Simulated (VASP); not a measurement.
Set up this calculation in VASP 6.6.1, as the native input.

* Task: single point
* Functional: PBE
* Potentials or basis: VASP PAW PBE potentials, release 64 (Ti_sv, H)
* Cutoff: 520 eV
* k mesh: 4 × 4 × 4
* Occupations: gaussian, width 0.1 eV
* Spin: no spin polarisation
* Dipole correction: no
* Further INCAR settings: ALGO = Normal; EDIFF = 1e-06; NBANDS = 26

The structure of Ti3H lies in POSCAR:

```
Ti3H
1.0
    3.9752377532      0.0000000000      0.0000000000
    0.0000000000      3.9752377532      0.0000000000
    0.0000000000      0.0000000000      3.9752377532
Ti H
3 1
Direct
    0.0000000000      0.5000000000      0.5000000000
    0.5000000000      0.0000000000      0.5000000000
    0.5000000000      0.5000000000      0.0000000000
    0.5000000000      0.5000000000      0.5000000000
```

The cell was generated, and may not be a known phase.

The input as run:

INCAR

```
SYSTEM = Ti3H
PREC     = Accurate       ! precision mode
ENCUT    = 520            ! plane-wave cutoff, eV
EDIFF    = 1E-6           ! SCF threshold, eV
ISMEAR   = 0              ! smearing method
SIGMA    = 0.1            ! smearing width, eV
LREAL    = .False.        ! projectors in reciprocal space
LASPH    = .True.         ! aspherical terms in the spheres
NELM     = 60             ! most SCF steps
ALGO     = Normal         ! electronic algorithm
ISIF     = 2              ! what is computed and relaxed
LWAVE    = .False.        ! write WAVECAR
LCHARG   = .True.         ! write CHGCAR
GGA      = PE             ! functional
LELF     = .True.         ! ELF
LVHAR    = .True.       
NBANDS   = 26             ! bands
```

KPOINTS

```
Automatic mesh
0
Gamma
  4 4 4
  0 0 0
```

Potentials or basis: VASP PAW PBE potentials, release 64 (Ti_sv, H).

Launch:

```sh
$ cat potpaw_PBE.64/Ti_sv/POTCAR potpaw_PBE.64/H/POTCAR > POTCAR
$ mpirun -np 1 vasp_std > vasp.out
```

It gave:

```json
{
 "Pressure": "-0.3 GPa",
 "Band gap on the k mesh": "zero (an odd number of electrons rules out a gap without spin polarisation)"
}
```

Caveat: the k points lie up to 0.40 Å⁻¹ apart, too coarse for converged energies and pressures of a metal.

It took 30 s on 1 thread of Intel Xeon 8481C, on a shared host, peak memory 0.16 GiB.
